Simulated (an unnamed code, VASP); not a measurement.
## CuO in VASP and in the unnamed code

INCAR

```
SYSTEM = CuO
  ALGO = Normal
  EDIFF = 1E-6
  ENCUT = 520
  GGA = PE
  ISIF = 2
  ISMEAR = 1
  LASPH = .TRUE.
  LCHARG = .TRUE.
  LELF = .TRUE.
  LREAL = .FALSE.
  LVHAR = .TRUE.
  LWAVE = .FALSE.
  NBANDS = 25
  NELM = 60
  PREC = Accurate
  SIGMA = 0.05
```

KPOINTS

```
k-points
0
G
  16 16 8
  0 0 0
```

The input POSCAR:

```
CuO
1.0
    2.3446500000     -1.7134000000      0.0000000000
    2.3446500000      1.7134000000      0.0000000000
   -0.8605500000      0.0000000000      5.0594400000
Cu O
2 2
Direct
    0.0032000000      0.4968000000      0.0000000000
    0.4968000000      0.0032000000      0.5000000000
    0.5714000000      0.4056000000      0.2537000000
    0.4056000000      0.5714000000      0.7537000000
```

Input for the unnamed code:

```yaml
crystal:
  lattice:
    - [2.34465, -1.7134, 0.0]
    - [2.34465, 1.7134, 0.0]
    - [-0.86055, 0.0, 5.05944]
  atoms:
    - { symbol: Cu, position: [0.0032, 0.4968, 0.0] }
    - { symbol: Cu, position: [0.4968, 0.0032, 0.5] }
    - { symbol: O, position: [0.5714, 0.4056, 0.2537] }
    - { symbol: O, position: [0.4056, 0.5714, 0.7537] }
basis:
  ecutwfc: 420
kpoints:
  mp_grid: { grid: [16, 16, 8] }
hamiltonian:
  xc: pbe
scf:
  occupations: { method: cold, width: 0.05 }
output:
  forces: true
  stress: true
  eigenvalues: true
```

Alike in both runs: task single point; functional PBE; k mesh 16 × 16 × 8; no spin polarisation.

|  | VASP | unnamed code |
| --- | --- | --- |
| version | VASP 6.6.1 | unnamed code |
| potentials or method | VASP PAW PBE potentials, release 64 (Cu, O) | scalar-relativistic, plane waves, PAW |
| plane-wave cutoff (eV) | 520 | 420 |
| occupations | methfessel-paxton of order 1, width 0.05 eV | cold, width 0.05 eV |
| valence electrons in the cell | 34 | 50 |

The unnamed code gave:

- gap on the k mesh at the Fermi level (eV): none
- pressure (GPa): 5.7
- traceless stress, the component that is largest in VASP (GPa): -1.73
- rms of the force components (eV/Å): 0.432

Question: What did VASP give for the same quantities?

Answer: gap on the k mesh at the Fermi level (eV): none; pressure (GPa): 6.4; traceless stress, the component that is largest in VASP (GPa): -1.81; rms of the force components (eV/Å): 0.443.

Atom by atom the forces differ by 0.024 eV/Å (rms over components). A gap of «none» marks a metal or a gap that the smearing closes. VASP's potentials hold 34 valence electrons a cell and the unnamed code's 50, so a difference there can come from the potentials and not from the codes.

How long it took:

- unnamed code: 46 s of wall time on 1 thread of an Arm Neoverse V2, started by `dft run input.yaml --threads 1 --pin off --max-ram 2560MiB --backend cpu --events-out ev --progress --plain --runs-dir out`.

Each time is that of a single run on a shared host, so it is rough. A time includes anything else that the run computed. The unnamed code was a development build.
